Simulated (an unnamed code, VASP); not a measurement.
## RbCl in VASP and in the unnamed code

```
Rb Cl
1.0
     0.00000    3.20716    3.20716
     3.20716    0.00000    3.20716
     3.20716    3.20716    0.00000
Rb Cl
1 1
Direct
  0.00000 0.00000 0.00000
  0.50000 0.50000 0.50000
```

Change from the starting cell: volume scaled by 0.94, PAW files.

Alike in both runs: task electric field gradients; functional PBEsol; k mesh 7 × 7 × 7; occupations fermi-dirac, width 0.02 eV; no spin polarisation.

|  | VASP | unnamed code |
| --- | --- | --- |
| version | VASP 6.6.1 | unnamed code |
| potentials or method | VASP PAW PBE potentials, release 64 (Rb_sv, Cl) | PAW with the unnamed code's default frozen-core files, scalar-relativistic |
| plane-wave cutoff (eV) | 400 | 420 |
| valence electrons in the cell | 16 | 16 |

The unnamed code gave:

```
gap on the k mesh at the Fermi level (eV) : 5.08
pressure (GPa)                            : 1.1
```

Question: Estimate VASP's values.

Answer: gap on the k mesh at the Fermi level (eV): 5.08; pressure (GPa): 1.2.

VASP's potentials were made for PBE, not for PBEsol.

Cost of the runs:

- unnamed code: 2.6 s of wall time on 1 thread of an Arm Neoverse V2, started by `dft run input.yaml --threads 1 --pin off --max-ram 3072MiB --backend cpu --events-out ev --progress --plain --runs-dir out`.

Each time is that of a single run on a host shared with other jobs, which can slow it. A run may also have computed things that aren't shown. The unnamed code was a development build. These times show the scale of the cost.
